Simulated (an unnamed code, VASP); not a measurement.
# PIr2: VASP beside the unnamed code

The input INCAR:

```
SYSTEM = PIr2
ALGO = Normal
EDIFF = 1E-6
ENCUT = 500
GGA = PS
GGA_COMPAT = .FALSE.
ISIF = 2
ISMEAR = 0
LASPH = .TRUE.
LCHARG = .FALSE.
LREAL = .FALSE.
LWAVE = .FALSE.
NBANDS = 18
NELM = 120
PREC = Accurate
SIGMA = 0.05
```

KPOINTS

```
k-points
0
G
  12 12 12
  0 0 0
```

Contents of POSCAR:

```
PIr2
1.0
    0.0000000000      2.6891196007      2.6891196007
    2.6891196007      0.0000000000      2.6891196007
    2.6891196007      2.6891196007      0.0000000000
Ir P
2 1
Direct
    0.2500000000      0.2500000000      0.2500000000
    0.7500000000      0.7500000000      0.7500000000
    0.0000000000      0.0000000000      0.0000000000
```

Input for the unnamed code:

```yaml
crystal:
  lattice:
    - [0.0, 2.6891196007, 2.6891196007]
    - [2.6891196007, 0.0, 2.6891196007]
    - [2.6891196007, 2.6891196007, 0.0]
  atoms:
    - { symbol: Ir, position: [0.25, 0.25, 0.25] }
    - { symbol: Ir, position: [0.75, 0.75, 0.75] }
    - { symbol: P, position: [0.0, 0.0, 0.0] }
scf:
  occupations: { method: gaussian, width: 0.05 }
output:
  forces: true
  stress: true
  eigenvalues: true
hamiltonian:
  xc: pbesol
basis:
  ecutwfc: 420
kpoints:
  mp_grid: { grid: [12, 12, 12] }
```

Alike in both runs: task single point; functional PBEsol; k mesh 12 × 12 × 12; occupations gaussian, width 0.05 eV; no spin polarisation.

|  | VASP | unnamed code |
| --- | --- | --- |
| version | VASP 6.6.1 | unnamed code |
| potentials or method | VASP PAW PBE potentials, release 64 (Ir, P) | scalar-relativistic, plane waves, PAW |
| plane-wave cutoff (eV) | 500 | 420 |
| valence electrons in the cell | 23 | 39 |

The unnamed code gave:

* gap on the k mesh at the Fermi level (eV): none
* pressure (GPa): 31.8

Q: What did VASP give for the same quantities?

A: gap on the k mesh at the Fermi level (eV): none; pressure (GPa): 33.9.

VASP's potentials were made for PBE, not for PBEsol. A gap of «none» marks a metal or a gap that the smearing closes. Both programs put the cell under a high pressure, so it lies far from rest at this level. VASP's potentials hold 23 valence electrons a cell and the unnamed code's 39, so a difference there can come from the potentials and not from the codes.

Neither program's run includes spin-orbit coupling.

Time and hardware:

|  | VASP | unnamed code |
| --- | --- | --- |
| wall time | not given | 2.3 s |
| run on | 1 core | 1 thread |
| processor | Intel Xeon 8481C | Intel Xeon at 2.3 GHz |
| launch command | `mpirun -np 1 vasp_std > vasp.out` | `dft run input.yaml --threads 1 --pin off --max-ram 2867MiB --backend cpu --events-out ev --progress --plain --runs-dir out` |

Each run was timed once on a shared host, so it is rough. A time includes anything else that the run computed. The unnamed code was a development build.
